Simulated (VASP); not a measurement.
# TiTe2 (P-3m1) in VASP: single point with PBE+D3(BJ)

Aim: the single point of TiTe2 with PBE+D3(BJ).

Everything below comes from runs of VASP 6.6.1. Logs are shortened: lines on timing, memory, paths and dates and some standing lists are left out, and cuts for length are marked.

### Step 1. The cell of the first run

Symmetry: P-3m1, No. 164, trigonal system. Conventional cell: a = 3.697 Å, b = 3.697 Å, c = 6.384 Å, α = 90.00°, β = 90.00°, γ = 120.00°. Ti (site symmetry -3m) has 6 Te at 2.75 Å and 6 Ti at 3.70 Å within 3.7 Å. Te (site symmetry 3m) has 3 Ti at 2.75 Å and 9 Te at 3.62 to 3.70 Å within 3.7 Å.

### Step 2. Single point, PBE+D3(BJ)

File INCAR:

```
SYSTEM = TiTe2
PREC     = Accurate       ! precision mode
ENCUT    = 500            ! plane-wave cutoff, eV
EDIFF    = 1E-6           ! SCF threshold, eV
ISMEAR   = 0              ! smearing method
SIGMA    = 0.1            ! smearing width, eV
LREAL    = .False.        ! projectors in reciprocal space
LASPH    = .True.         ! aspherical terms in the spheres
NELM     = 120            ! most SCF steps
ALGO     = Normal         ! electronic algorithm
ISIF     = 2              ! what is computed and relaxed
LWAVE    = .False.        ! write WAVECAR
LCHARG   = .False.        ! write CHGCAR
GGA      = PE             ! functional
IVDW     = 12             ! dispersion correction
NBANDS   = 19             ! bands
GGA_COMPAT= .False.
```

File KPOINTS:

```
Automatic mesh
0
Gamma
  15 15 8
  0 0 0
```

File POSCAR:

```
TiTe2
1.0
    3.6970143367      0.0000000000      0.0000000000
   -1.8485071683      3.2017083337      0.0000000000
    0.0000000000      0.0000000000      6.3840174861
Ti Te
1 2
Direct
    0.0000000000      0.0000000000      0.0000000000
    0.6666666667      0.3333333333      0.2710996401
    0.3333333333      0.6666666667      0.7289003599
```

Potentials or basis: VASP PAW PBE potentials, release 64 (Ti_sv, Te).

Launch:

```sh
cat potpaw_PBE.64/Ti_sv/POTCAR potpaw_PBE.64/Te/POTCAR > POTCAR
mpirun -np 1 vasp_std > vasp.out
```

OUTCAR:

```text
SYSTEM = TiTe2
   PREC = Accurate
   ENCUT = 500
   EDIFF = 1E-6
   ISMEAR = 0
   LREAL = .False.
   LASPH = .True.
   NELM = 120
   ISIF = 2
   GGA = PE
   IVDW = 12
 IVDW          = 12

 ion  position               nearest neighbor table
   1  0.000  0.000  0.000-   2 2.75   3 2.75   3 2.75   2 2.75   2 2.75   3 2.75
   2  0.667  0.333  0.271-   1 2.75   1 2.75   1 2.75   3 3.62   3 3.62   3 3.62
   3  0.333  0.667  0.729-   1 2.75   1 2.75   1 2.75   2 3.62   2 3.62   2 3.62

  LATTYP: Found a hexagonal cell.
 ALAT       =     3.6970143367
 C/A-ratio  =     1.7268035514

  Lattice vectors:

 A1 = (   3.6970143367,   0.0000000000,   0.0000000000)
 A2 = (  -1.8485071683,   3.2017083337,   0.0000000000)
 A3 = (   0.0000000000,   0.0000000000,   6.3840174861)

Analysis of symmetry for initial positions (statically):
=====================================================================
 Subroutine PRICEL returns:
 Original cell was already a primitive cell.

 Routine SETGRP: Setting up the symmetry group for a
 hexagonal supercell.

 Subroutine GETGRP returns: Found 12 space group operations
 (whereof 12 operations were pure point group operations)
 out of a pool of 24 trial point group operations.

The static configuration has the point symmetry D_3d.

Analysis of symmetry for dynamics (positions and initial velocities):
=====================================================================
 Subroutine PRICEL returns:
 Original cell was already a primitive cell.

 Routine SETGRP: Setting up the symmetry group for a
 hexagonal supercell.

 Subroutine GETGRP returns: Found 12 space group operations
 (whereof 12 operations were pure point group operations)
 out of a pool of 24 trial point group operations.

The dynamic configuration has the point symmetry D_3d.

 Subroutine INISYM returns: Found 12 space group operations
 (whereof 12 operations are pure point group operations),
 and found     1 'primitive' translations

----------------------------------------------------------------------------------------

                                     Primitive cell

  volume of cell :      75.5661

  direct lattice vectors                    reciprocal lattice vectors
     3.697014337  0.000000000  0.000000000     0.270488537  0.156166630  0.000000000
    -1.848507168  3.201708334  0.000000000     0.000000000  0.312333260  0.000000000
     0.000000000  0.000000000  6.384017486     0.000000000  0.000000000  0.156641175

  length of vectors
     3.697014337  3.697014337  6.384017486     0.312333260  0.312333260  0.156641175

  position of ions in fractional coordinates (direct lattice)
     0.000000000  0.000000000  0.000000000
     0.666666667  0.333333333  0.271099640
     0.333333333  0.666666667  0.728900360

  ion indices of the primitive-cell ions
   primitive index   ion index
                 1           1
                 2           2
                 3           3

----------------------------------------------------------------------------------------

 KPOINTS: Automatic mesh

Automatic generation of k-mesh.
 Grid dimensions read from file:
 generate k-points for:   15   15    8

 Generating k-lattice:

  Cartesian coordinates                     Fractional coordinates (reciprocal lattice)
     0.018032569  0.010411109  0.000000000     0.066666667 -0.000000000  0.000000000
     0.000000000  0.020822217  0.000000000     0.000000000  0.066666667  0.000000000
     0.000000000  0.000000000  0.019580147     0.000000000  0.000000000  0.125000000

  Length of vectors
     0.020822217  0.020822217  0.019580147

  Shift w.r.t. Gamma in fractional coordinates (k-lattice)
     0.000000000  0.000000000  0.000000000

 Subroutine IBZKPT returns following result:
 ===========================================

 Found    192 irreducible k-points:

 Following reciprocal coordinates:
            Coordinates               Weight
  0.000000  0.000000  0.000000      1.000000
  0.066667  0.000000  0.000000      6.000000
  0.133333 -0.000000  0.000000      6.000000
  0.200000  0.000000  0.000000      6.000000
  0.266667 -0.000000  0.000000      6.000000
  0.333333  0.000000  0.000000      6.000000
[... 16 lines left out ...]
  0.333333  0.200000  0.000000     12.000000
  0.400000  0.200000  0.000000      6.000000
 [... further k-points ...]
   k-points           NKPTS =    192   k-points in BZ     NKDIM =    192   number of bands    NBANDS=     19
   number of dos      NEDOS =    301   number of ions     NIONS =      3
   total plane-waves  NPLWV =  37632
   dimension x,y,z NGX =    28 NGY =   28 NGZ =   48
   dimension x,y,z NGXF=    56 NGYF=   56 NGZF=   96
   ions per type =               1   2
   NGX,Y,Z   is equivalent  to a cutoff of  12.59, 12.59, 12.50 a.u.
   NGXF,Y,Z  is equivalent  to a cutoff of  25.18, 25.18, 25.00 a.u.
 SYSTEM =  TiTe2
   PREC   = accura    normal or accurate (medium, high low for compatibility)
   ISTART =      0    job   : 0-new  1-cont  2-samecut
   ICHARG =      2    charge: 1-file 2-atom 10-const
   ISPIN  =      1    spin polarized calculation?
   LNONCOLLINEAR =      F non collinear calculations
   LSORBIT =      F    spin-orbit coupling
   LASPH  =      T    aspherical Exc in radial PAW
   ENCUT  =  500.0 eV  36.75 Ry    6.06 a.u.   6.74  6.74 11.64*2*pi/ulx,y,z
   NELM   =    120;   NELMIN=  2; NELMDL= -5     # of ELM steps
   EDIFF  = 0.1E-05   stopping-criterion for ELM
   LREAL  =      F    real-space projection
   EDIFFG = 0.1E-04   stopping-criterion for IOM
   NSW    =      0    number of steps for IOM
   IBRION =     -1    ionic relax: 0-MD 1-quasi-New 2-CG
   NFREE  =      0    steps in history (QN), initial steepest desc. (CG)
   ISIF   =      2    stress and relaxation
   ISYM   =      2    0-nonsym 1-usesym 2-fastsym
   POTIM  = 0.5000    time-step for ionic-motion
   TEBEG  =    0.0;   TEEND  =   0.0 temperature during run
   PSTRESS=    0.0 pullay stress
   NELECT =      24.0000    total number of electrons
   NUPDOWN=      -1.0000    fix difference up-down
   EMIN   =  10.00;   EMAX   =-10.00  energy-range for DOS
   EFERMI =   0.00;   METHOD = LEGACY
   ISMEAR =     0;   SIGMA  =   0.10  broadening in eV -4-tet -1-fermi 0-gaus
   EFERMI_NEDOS =   21; number of points for ismear=-14 and -15
   IALGO  =     38    algorithm
   IMIX   =      4    mixing-type and parameters
     AMIX     =   0.40;   BMIX     =  1.00
     AMIX_MAG =   1.60;   BMIX_MAG =  1.00
  volume/ion in A,a.u.               =      25.19       169.98
  Fermi-wavevector in a.u.,A,eV,Ry     =   1.116956  2.110742 16.974517  1.247592
  Thomas-Fermi vector in A             =   2.253575
   LORBIT       =      0    0 simple, 1 ext, 2 COOP (PROOUT), +10 PAW based schemes
   GGA     = PE    functional components
   LHFCALC =     F    Hartree Fock is set to
   AEXX    =    0.0000 exact exchange contribution
   IVDW    =    12    specifies the selected vdW correction
   LEPSILON=     F    determine dielectric tensor
   LRPA    =     F    only Hartree local field effects (RPA)
 non-spin polarized calculation
 Gauss-broadening in eV      SIGMA  =   0.10
  energy-cutoff  :      500.00
  volume of cell :       75.57
 maximum number of plane-waves:      1943
   NGX = 13   NGY = 13   NGZ = 23

 number of electron      24.0000002 magnetization

 Free energy of the ion-electron system (eV)
  ---------------------------------------------------
  ext. energy  EPLUGINS =         0.00000000
  ---------------------------------------------------
  free energy    TOTEN  =       -16.14890273 eV

  energy without entropy =      -16.14158532  energy(sigma->0) =      -16.14524402

 E-fermi :   7.6097     XC(G=0): -10.1700

 val. band max:        7.6078713488   @ k =   0.3333   0.0000   0.5000
 cond. band min:       7.6137794339   @ k =   0.1333  -0.0000   0.1250
 fundamental gap:      0.0059080851
 Fermi energy:         7.6096802494

 k-point     1 :       0.0000    0.0000    0.0000
  band No.  band energies     occupation
      1     -49.7762      2.00000
      2     -26.0408      2.00000
      3     -26.0408      2.00000
      4     -26.0071      2.00000
      5      -5.1715      2.00000
      6      -3.4731      2.00000
[... 11 lines left out ...]
     18      12.8482      0.00000
     19      13.9202      0.00000

 k-point     2 :       0.0667    0.0000    0.0000
  band No.  band energies     occupation
      1     -49.7760      2.00000
      2     -26.0431      2.00000
      3     -26.0413      2.00000
      4     -26.0066      2.00000
      5      -5.1176      2.00000
      6      -3.4438      2.00000
[... 11 lines left out ...]
     18      13.2534      0.00000
     19      14.1916      0.00000

 k-point     3 :       0.1333   -0.0000    0.0000
  band No.  band energies     occupation
      1     -49.7755      2.00000
      2     -26.0496      2.00000
      3     -26.0428      2.00000
      4     -26.0050      2.00000
      5      -4.9586      2.00000
      6      -3.3595      2.00000
[... 11 lines left out ...]
     18      13.7956      0.00000
     19      14.6897      0.00000

 k-point     4 :       0.2000    0.0000    0.0000
  band No.  band energies     occupation
      1     -49.7748      2.00000
      2     -26.0592      2.00000
      3     -26.0450      2.00000
      4     -26.0028      2.00000
      5      -4.7026      2.00000
      6      -3.2317      2.00000
[... 407 lines left out ...]
     18      12.3614      0.00000
     19      15.0870      0.00000

 k-point    23 :       0.3333    0.2000    0.0000
  band No.  band energies     occupation
      1     -49.7720      2.00000
      2     -26.0865      2.00000
      3     -26.0634      2.00000
      4     -25.9940      2.00000
      5      -3.2103      2.00000
      6      -2.7987      2.00000
[... 11 lines left out ...]
     18      12.0369      0.00000
     19      15.1158      0.00000

 k-point    24 :       0.4000    0.2000    0.0000
  band No.  band energies     occupation
      1     -49.7718      2.00000
      2     -26.0875      2.00000
      3     -26.0646      2.00000
      4     -25.9936      2.00000
      5      -3.0404      2.00000
      6      -2.8411      2.00000
[... 11 lines left out ...]
     18      11.9421      0.00000
     19      15.1379      0.00000

 [... further k-points ...]

------------------------ aborting loop because EDIFF is reached ----------------------------------------

 Edisp (eV)   -1.56726

 E8    (eV) :    -0.7260

  FORCE on cell =-STRESS in cart. coord.  units (eV):
  Direction    XX          YY          ZZ          XY          YZ          ZX
  --------------------------------------------------------------------------------------
  -------------------------------------------------------------------------------------
  Total      -0.01565    -0.01565    -0.01191    -0.00000    -0.00000     0.00000
  in kB      -0.33180    -0.33180    -0.25259    -0.00000    -0.00000     0.00000
  external pressure =       -0.31 kB  Pullay stress =        0.00 kB

 VOLUME and BASIS-vectors are now :
 -----------------------------------------------------------------------------
  energy-cutoff  :      500.00
  volume of cell :       75.57
      direct lattice vectors                 reciprocal lattice vectors
     3.697014337  0.000000000  0.000000000     0.270488537  0.156166630  0.000000000
    -1.848507168  3.201708334  0.000000000     0.000000000  0.312333260  0.000000000
     0.000000000  0.000000000  6.384017486     0.000000000  0.000000000  0.156641175

 POSITION                                       TOTAL-FORCE (eV/Angst)
 -----------------------------------------------------------------------------------
      0.00000      0.00000      0.00000         0.000000      0.000000     -0.000000
      1.84851      1.06724      1.73070         0.000000     -0.000000      0.010378
     -0.00000      2.13447      4.65331        -0.000000      0.000000     -0.010378
 -----------------------------------------------------------------------------------
    total drift:                               -0.000000      0.000000     -0.000000

  FREE ENERGIE OF THE ION-ELECTRON SYSTEM (eV)
  ---------------------------------------------------
  free  energy   TOTEN  =       -17.7161643538 eV

  energy  without entropy=      -17.7088469454  energy(sigma->0) =      -17.71250565
```

Run time: 3 min. Hardware: 1 thread of Intel Xeon (Emerald Rapids), shared host; peak memory 0.39 GiB.

Results:

```yaml
Free_energy: -17.7162 eV
Pressure: 0.0 GPa
Largest_force: 0.010 eV/Å
Band_gap_on_the_k_mesh: zero (bands 12 and 13 overlap by 0.80 eV)
Dispersion_energy_per_atom: -0.522 eV
```

Forces on the atoms (eV/Å):
```
Ti   0.000  0.000  0.000
Te   0.000  0.000  0.010
Te   0.000  0.000 -0.010
```

Caveat: spin-orbit coupling is left out, which moves the levels of the heavy elements.
